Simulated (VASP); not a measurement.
Here is a VASP 6.6.1 calculation.

INCAR

```
PREC     = Accurate       # precision mode
ENCUT    = 520            # plane-wave cutoff, eV
EDIFF    = 1E-6           # SCF threshold, eV
ISMEAR   = -1             # smearing method
SIGMA    = 0.1            # smearing width, eV
LREAL    = F              # projectors in reciprocal space
LASPH    = T              # aspherical terms in the spheres
NELM     = 60             # most SCF steps
ALGO     = Normal         # electronic algorithm
ISIF     = 2              # what is computed and relaxed
LWAVE    = F              # write WAVECAR
LCHARG   = T              # write CHGCAR
GGA      = PE             # functional
LELF     = T              # ELF
LVHAR    = T            
NBANDS   = 28             # bands
```

File KPOINTS:

```
Automatic mesh
0
Gamma
  11 11 3
```

The input POSCAR:

```
Sr
1.0
    4.0915432134      0.0000000000      0.0000000000
   -2.0457716067      3.5433803635      0.0000000000
    0.0000000000      0.0000000000     13.3901556932
Sr
4
Direct
    0.0000000000      0.0000000000      0.0000000000
    1.0000000000      1.0000000000      0.5000000000
    0.3333333333      0.6666666667      0.2500000000
    0.6666666667      0.3333333333      0.7500000000
```

Potentials or basis: VASP PAW PBE potentials, release 64 (Sr_sv).

Launch:

```sh
$ cat potpaw_PBE.64/Sr_sv/POTCAR > POTCAR
$ mpirun -np 1 vasp_std > vasp.out
```

(1) Predict the pressure.

(2) Predict the band gap on the k mesh.

Answers

(1) 1.8 GPa.

(2) zero (bands 20 and 21 overlap by 0.06 eV).

Cost: the PBE single point behind this (4 atoms in its input) took 3.4 min of wall time on one MPI rank of virtual AMD Turin. The host was shared with other jobs.
